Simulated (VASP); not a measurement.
A run of VASP 6.6.1 is set up as follows.

Contents of INCAR:

```
PREC = Accurate
ENCUT = 600
EDIFF = 1E-6
ISMEAR = 0
SIGMA = 0.05
LREAL = False
LASPH = True
NELM = 120
ALGO = Normal
ISIF = 2
LWAVE = False
LCHARG = False
GGA = CA
NBANDS = 11
GGA_COMPAT = False
```

The input KPOINTS:

```
Automatic mesh
0
Gamma
  12 12 12
```

The input POSCAR:

```
BN
1.0
    0.0000000000      1.9118206632      1.9118206632
    1.9118206632      0.0000000000      1.9118206632
    1.7670321117      1.7670321117      0.1447885516
B N
1 1
Direct
    0.0000000000      0.0000000000      0.0000000000
    0.7500000000      0.7500000000      0.7500000000
```

Potentials or basis: VASP PAW LDA potentials, release 64 (B, N).

Launch:

```sh
$ cat potpaw_LDA.64/B/POTCAR potpaw_LDA.64/N/POTCAR > POTCAR
$ mpirun -np 1 vasp_std > vasp.out
```

Question: What does it give for the band gap on the k mesh?

Answer: 3.97 eV (least direct gap 7.51 eV).

Question: Predict the pressure.

Answer: -19.3 GPa.

Forces in eV/Å, atoms in the order of the input:
```
B   -0.382 -0.382  0.382
N    0.382  0.382 -0.382
```

Caveat: the cell stands under tension. A k mesh can miss the band edges.

Timing: the LDA single point behind this (2 atoms in its input) needed 12 s of wall time on one MPI rank of Intel Xeon Platinum 8375C (Ice Lake). The host was shared, so the time is rough.
